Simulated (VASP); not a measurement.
# CdS (Imm2) in VASP: single point with HSE06

Aim: the single point of CdS with HSE06.

All numbers are computed with VASP 6.6.1; they aren't measurements. Logs are shortened: lines on timing, memory, paths and dates and some standing lists are left out, and cuts for length are marked.

### Step 1. The cell of the first run

The structure is orthorhombic, space group Imm2 (No. 44). The conventional cell has a = 4.070 Å, b = 4.243 Å, c = 5.878 Å, α = 90.00°, β = 90.00°, γ = 90.00°. Within 3.4 Å of Cd (site symmetry mm2) lie 4 S at 2.54 to 2.55 Å. S (site symmetry mm2) has 4 Cd at 2.54 to 2.55 Å within 3.4 Å.

### Step 2. Single point, HSE06 (shear xy strain +4.2%)

POSCAR reads:

```
CdS
1.0
    0.0611356687      2.9392148426      2.9392148426
    2.9392148426      0.0611356687      2.9392148426
    3.0003505114      3.0003505114      0.0000000001
Cd S
1 1
Direct
    0.0045966374      0.0045966374     -0.0045966374
    0.2454033626      0.2454033626      0.2545966374
```

INCAR.step1 reads:

```
ALGO = Normal
EDIFF = 1E-5
ENCUT = 520
GGA = PE
ISIF = 2
ISMEAR = 0
KPAR = 2
LASPH = True
LREAL = False
LWAVE = True
NBANDS = 16
NELM = 60
PREC = Accurate
SIGMA = 0.01
```

INCAR.step2 reads:

```
ALGO = Normal
EDIFF = 1E-6
ENCUT = 520
GGA = PE
HFSCREEN = 0.2079
ISIF = 2
ISMEAR = 0
ISTART = 1
KPAR = 2
LASPH = True
LCHARG = True
LHFCALC = True
LREAL = False
LVHAR = True
LWAVE = False
NBANDS = 16
NELM = 60
PREC = Accurate
PRECFOCK = Normal
SIGMA = 0.01
```

KPOINTS reads:

```
k-points
0
Gamma
  6 6 6
```

Potentials or basis: VASP PAW PBE potentials, release 64 (Cd, S).

Launch:

```sh
> cat potpaw_PBE.64/Cd/POTCAR potpaw_PBE.64/S/POTCAR > POTCAR
> cp INCAR.step1 INCAR
> mpirun -np 2 vasp_std > vasp.out
> cp INCAR.step2 INCAR
> mpirun -np 2 vasp_std > vasp.out
```

OUTCAR:

```text
EDIFF = 1E-6
   ENCUT = 520
   GGA = PE
   HFSCREEN = 0.2079
   ISIF = 2
   ISMEAR = 0
   ISTART = 1
   LASPH = True
   LHFCALC = True
   LREAL = False
   NELM = 60
   PREC = Accurate
   PRECFOCK = Normal

 ion  position               nearest neighbor table
   1  0.005  0.005  0.995-   2 2.54   2 2.54   2 2.55   2 2.55
   2  0.245  0.245  0.255-   1 2.54   1 2.54   1 2.55   1 2.55

  LATTYP: Found a body centered orthorhombic cell.
 ALAT       =     4.0702186013
 B/A-ratio  =     1.0424836601
 C/A-ratio  =     1.4442540465

  Lattice vectors:

 A1 = (   2.9392148427,   0.0611356688,  -2.9392148425)
 A2 = (  -2.9392148426,  -0.0611356687,  -2.9392148426)
 A3 = (   0.0611356687,   2.9392148426,   2.9392148426)

Analysis of symmetry for initial positions (statically):
=====================================================================
 Subroutine PRICEL returns:
 Original cell was already a primitive cell.

 Routine SETGRP: Setting up the symmetry group for a
 body centered orthorhombic supercell.

 Subroutine GETGRP returns: Found  4 space group operations
 (whereof  4 operations were pure point group operations)
 out of a pool of  8 trial point group operations.

The static configuration has the point symmetry C_2v.

Analysis of symmetry for dynamics (positions and initial velocities):
=====================================================================
 Subroutine PRICEL returns:
 Original cell was already a primitive cell.

 Routine SETGRP: Setting up the symmetry group for a
 body centered orthorhombic supercell.

 Subroutine GETGRP returns: Found  4 space group operations
 (whereof  4 operations were pure point group operations)
 out of a pool of  8 trial point group operations.

The dynamic configuration has the point symmetry C_2v.

 Subroutine INISYM returns: Found  4 space group operations
 (whereof  4 operations are pure point group operations),
 and found     1 'primitive' translations

----------------------------------------------------------------------------------------

                                     Primitive cell
[... 86 lines left out ...]
   LNONCOLLINEAR =      F non collinear calculations
   LSORBIT =      F    spin-orbit coupling
   LASPH  =      T    aspherical Exc in radial PAW
   ENCUT  =  520.0 eV  38.22 Ry    6.18 a.u.   7.73  7.73  7.89*2*pi/ulx,y,z
   NELM   =     60;   NELMIN=  2; NELMDL=  0     # of ELM steps
   EDIFF  = 0.1E-05   stopping-criterion for ELM
   LREAL  =      F    real-space projection
   EDIFFG = 0.1E-04   stopping-criterion for IOM
   NSW    =      0    number of steps for IOM
   IBRION =     -1    ionic relax: 0-MD 1-quasi-New 2-CG
   NFREE  =      0    steps in history (QN), initial steepest desc. (CG)
   ISIF   =      2    stress and relaxation
   ISYM   =      3    0-nonsym 1-usesym 2-fastsym
   POTIM  = 0.5000    time-step for ionic-motion
   TEBEG  =    0.0;   TEEND  =   0.0 temperature during run
   PSTRESS=    0.0 pullay stress
   NELECT =      18.0000    total number of electrons
   NUPDOWN=      -1.0000    fix difference up-down
   EMIN   =  10.00;   EMAX   =-10.00  energy-range for DOS
   EFERMI =   0.00;   METHOD = LEGACY
   ISMEAR =     0;   SIGMA  =   0.01  broadening in eV -4-tet -1-fermi 0-gaus
   EFERMI_NEDOS =   21; number of points for ismear=-14 and -15
   IALGO  =     38    algorithm
   IMIX   =      1    mixing-type and parameters
     AMIX     =   0.40;   BMIX     =  1.00
     AMIX_MAG =   1.60;   BMIX_MAG =  1.00
  volume/ion in A,a.u.               =      25.38       171.28
  Fermi-wavevector in a.u.,A,eV,Ry     =   1.158743  2.189706 18.268331  1.342684
  Thomas-Fermi vector in A             =   2.295342
   LORBIT       =      0    0 simple, 1 ext, 2 COOP (PROOUT), +10 PAW based schemes
   GGA     = PE    functional components
   LHFCALC =     T    Hartree Fock is set to
   PRECFOCK=normal    Normal, Fast or Accurate (Low or Medium for compatibility)
   ENCUT4O =  -1.0   cutoff for four orbital integrals eV
   NKREDX  =     1    reduce k-point grid by
   NKREDY  =     1    reduce k-point grid by
   NKREDZ  =     1    reduce k-point grid by
   AEXX    =    0.2500 exact exchange contribution
   HFSCREEN=    0.2079 screening length (either q_TF or 0.3 A-1)
   HFSCREENC=   0.2079 screening length for correlation (either q_TF or 0.3 A-1)
   ENCUTFOCK=  -1.0 apply spherical cutoff to Coloumb kernel
   IVDW    =     0    specifies the selected vdW correction
   LEPSILON=     F    determine dielectric tensor
   LRPA    =     F    only Hartree local field effects (RPA)
 non-spin polarized calculation
 Gauss-broadening in eV      SIGMA  =   0.01
  energy-cutoff  :      520.00
  volume of cell :       50.76
 maximum number of plane-waves:      1381
  NGX = 24; NGY = 24; NGZ = 24

 number of electron      18.0000001 magnetization

 Free energy of the ion-electron system (eV)
  ---------------------------------------------------
  ext. energy  EPLUGINS =         0.00000000
  ---------------------------------------------------
  free energy    TOTEN  =        -7.61275483 eV

  energy without entropy =       -7.61275483  energy(sigma->0) =       -7.61275483

 E-fermi :   0.6678     XC(G=0):  -7.5108

 val. band max:        0.5564306171   @ k =   0.0000   0.0000   0.0000
 cond. band min:       2.5677689546   @ k =   0.0000   0.0000   0.0000
 fundamental gap:      2.0113383375
 Fermi energy:         0.6678094999

 k-point     1 :       0.0000    0.0000    0.0000
  band No.  band energies     occupation
      1     -12.9375      2.00000
      2      -8.3150      2.00000
      3      -8.3068      2.00000
      4      -8.2935      2.00000
      5      -7.8562      2.00000
      6      -7.8542      2.00000
[... 433 lines left out ...]
      3      -8.0383      2.00000
      4      -7.9778      2.00000
      5      -7.7951      2.00000
      6      -7.4023      2.00000
[... 8 lines left out ...]
     15      14.6693      0.00000
     16      15.5591      0.00000

 [... further k-points ...]
[... 5 lines left out ...]
  --------------------------------------------------------------------------------------
  -------------------------------------------------------------------------------------
  Total        0.1522082      0.1522082      0.1477756     -0.3548675     -0.0000000     -0.0000000
  in kB        4.8041047      4.8041047      4.6642004    -11.2005856     -0.0000000     -0.0000000
  external PRESSURE =       4.7574699 kB  Pullay stress =       0.0000000 kB

 VOLUME and BASIS-vectors are now :
 -----------------------------------------------------------------------------
  energy-cutoff  :      520.00
  volume of cell :       50.76
      direct lattice vectors                 reciprocal lattice vectors
     0.061135669  2.939214843  2.939214843    -0.173726979  0.173726979  0.170113458
     2.939214843  0.061135669  2.939214843     0.173726979 -0.173726979  0.170113458
     3.000350511  3.000350511  0.000000000     0.166647196  0.166647196 -0.170113458

 POSITION                                       TOTAL-FORCE (eV/Angst)
 -----------------------------------------------------------------------------------
      3.00035      3.00035      0.02702         0.000000      0.000000     -0.006590
      1.50018      1.50018      1.44259        -0.000000     -0.000000      0.006590
 -----------------------------------------------------------------------------------
    total drift:                               -0.000001     -0.000001      0.000024

  FREE ENERGIE OF THE ION-ELECTRON SYSTEM (eV)
  ---------------------------------------------------
  free  energy   TOTEN  =        -7.6127548312 eV

  energy  without entropy=       -7.6127548312  energy(sigma->0) =       -7.61275483
```

It took 29 min on 2 MPI ranks of Intel Xeon Platinum 8488C (Sapphire Rapids), shared host; peak memory 0.32 GiB.

What came out:

- Free energy: -7.6128 eV
- Pressure: 0.5 GPa
- Largest force: 0.007 eV/Å
- Band gap on the k mesh: 2.01 eV

Forces in eV/Å, atoms in the order of the input:
```
Cd   0.000  0.000 -0.007
S    0.000  0.000  0.007
```

Levels at points of the mesh, in eV from the valence-band top:
```csv
k point,band 7,band 8,band 9,band 10,band 11,band 12
"(0.00, 0.00, 0.00)",-0.16,-0.09,0.00,2.01,7.37,7.65
"(0.50, 0.00, 0.00)",-4.57,-0.96,-0.83,3.86,7.94,7.94
"(0.50, 0.50, 0.00)",-4.19,-2.18,-1.83,4.28,5.47,10.35
"(0.00, 0.00, 0.50)",-4.68,-0.87,-0.73,4.11,8.15,8.22
"(0.50, 0.00, 0.50)",-4.19,-2.01,-2.00,4.39,5.35,10.29
```

Caveat: the cell differs from its parent crystal (shear xy strain +4.2%); the structure was generated, so it needn't be the stable form of CdS; the PAW data sets were made with another functional, which shifts forces and pressure a little.
